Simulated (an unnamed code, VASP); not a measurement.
## Two plane-wave programs on Hf18H2O37

```
Hf O H
1.0
    10.77631    0.00000    0.00000
     5.38815    9.33256    0.00000
     0.00000    0.00000   19.89941
Hf O H
18 37 2
Direct
  0.88889 0.22222 0.16248
  0.22222 0.22222 0.16248
  0.55556 0.22222 0.16248
  0.88889 0.55556 0.16248
  0.22222 0.55556 0.16248
  0.55556 0.55556 0.16248
  0.88889 0.88889 0.16248
  0.22222 0.88889 0.16248
  0.55556 0.88889 0.16248
  0.99514 0.00285 0.30510
  0.33533 0.00285 0.30510
  0.66717 0.99901 0.30385
  0.99955 0.33423 0.30530
  0.33252 0.32775 0.30497
  0.67305 0.32778 0.30496
  0.00006 0.66688 0.30521
  0.32184 0.68966 0.31051
  0.66641 0.66690 0.30521
  0.10927 0.44413 0.34414
  0.48064 0.37204 0.36292
  0.77993 0.44413 0.34414
  0.09515 0.79079 0.34268
  0.44738 0.79081 0.34270
  0.77903 0.77525 0.34508
  0.10932 0.11468 0.34435
  0.44426 0.10753 0.34406
  0.78154 0.10752 0.34406
  0.00000 0.00000 0.19933
  0.33333 0.00000 0.19933
  0.66667 0.00000 0.19933
  0.00000 0.33333 0.19933
  0.33333 0.33333 0.19933
  0.66667 0.33333 0.19933
  0.00000 0.66667 0.19933
  0.33333 0.66667 0.19933
  0.66667 0.66667 0.19933
  0.88768 0.22354 0.26742
  0.22211 0.22354 0.26742
  0.55594 0.22146 0.26588
  0.88822 0.55689 0.26714
  0.23537 0.55149 0.27403
  0.54647 0.55149 0.27402
  0.88467 0.88925 0.26623
  0.22043 0.89249 0.26905
  0.55940 0.88925 0.26623
  0.77778 0.77778 0.12563
  0.11111 0.77778 0.12563
  0.44444 0.77778 0.12563
  0.77778 0.11111 0.12563
  0.11111 0.11111 0.12563
  0.44444 0.11111 0.12563
  0.77778 0.44444 0.12563
  0.11111 0.44444 0.12563
  0.44444 0.44444 0.12563
  0.35800 0.61748 0.40737
  0.32962 0.67612 0.44730
  0.43963 0.45421 0.39589
```

Alike in both runs: task single point; functional PBE; dispersion D3(BJ); k mesh 1 × 1 × 1; occupations gaussian, width 0.03 eV; no spin polarisation.

|  | VASP | unnamed code |
| --- | --- | --- |
| version | VASP 6.6.1 | unnamed code |
| potentials or method | VASP PAW PBE potentials, release 64 (Hf_pv, O, H) | scalar-relativistic, plane waves, PAW |
| plane-wave cutoff (eV) | 520 | 420 |
| valence electrons in the cell | 404 | 692 |

|  | VASP | unnamed code | unnamed code less VASP |
| --- | --- | --- | --- |
| rms of the force components (eV/Å) | 0.238 | 0.228 | -0.0097 |

Atom by atom the forces differ by 0.066 eV/Å (rms over components). VASP's potentials hold 404 valence electrons a cell and the unnamed code's 692, so a difference there can come from the potentials and not from the codes.

Neither program's run includes spin-orbit coupling.

How long it took:

- unnamed code: 1.9 s of wall time on 1 NVIDIA H100 GPU, with 4 threads of an AMD EPYC 7R13 (Zen 3).

Each run was timed once on a host shared with other jobs, which can slow it. A time includes anything else that the run computed. The unnamed code was a development build.
